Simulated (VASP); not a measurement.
Here is a VASP 6.6.1 calculation.

The input POSCAR:

```
BN
1.0
    2.5439499996      0.0000000000      0.0000000000
   -1.2719749998      2.2031253256      0.0000000000
    0.0000000000      0.0000000000      4.2919716483
B N
2 2
Direct
    0.3333333333      0.6666666667     -0.0001346901
    0.6666666667      0.3333333333      0.4998653099
    0.3333333333      0.6666666667      0.3751346901
    0.6666666667      0.3333333333      0.8751346901
```

INCAR.step1

```
SYSTEM = BN
PREC = Accurate ; ENCUT = 1460
ISMEAR = 0 ; SIGMA = 0.01
LREAL = .FALSE. ; LASPH = .TRUE.
NELM = 120 ; NBANDS = 16
GGA = PE ; ALGO = Normal
EDIFF = 1E-5 ; LWAVE = .TRUE.
LCHARG = .FALSE. ; GGA_COMPAT = .FALSE.
```

INCAR.step2

```
SYSTEM = BN
PREC = Accurate ; ENCUT = 1460
EDIFF = 1E-6 ; ISMEAR = 0
SIGMA = 0.01 ; LREAL = .FALSE.
LASPH = .TRUE. ; NELM = 120
ALGO = Normal ; ISIF = 2
LWAVE = .FALSE. ; LCHARG = .FALSE.
METAGGA = R2SCAN ; LMIXTAU = .TRUE.
NBANDS = 16 ; ISTART = 1
GGA_COMPAT = .FALSE.
```

Contents of KPOINTS:

```
Automatic mesh
0
G
  12 12 6
  0 0 0
```

Potentials or basis: VASP PAW PBE potentials, release 64 (B_h, N_h).

The run is started by

```bash
$ cat potpaw_PBE.64/B_h/POTCAR potpaw_PBE.64/N_h/POTCAR > POTCAR
$ cp INCAR.step1 INCAR
$ mpirun -np 1 vasp_std > vasp.out
$ cp INCAR.step2 INCAR
$ mpirun -np 1 vasp_std > vasp.out
```

Q: What does it give for the pressure?

A: -7.8 GPa.

Q: What does it give for the band gap on the k mesh?

A: 5.73 eV (least direct gap 8.51 eV).

Stress tensor (GPa, compression positive):
```
 -1.58   0.00   0.00
  0.00  -1.58   0.00
  0.00   0.00 -20.12
```

Caveat: the cell differs from its parent crystal (uniaxial z strain +2.0%); the stress differs along the axes, from -20 to -2 GPa; the structure was generated, so it needn't be the stable form of BN; the PAW data sets were made with another functional, which shifts forces and pressure a little. A k mesh can miss the band edges.

The r2SCAN single point behind this (4 atoms in its input) took 2.9 min on one MPI rank of Intel Xeon Platinum 8488C (Sapphire Rapids). The host was shared, so the time is rough.
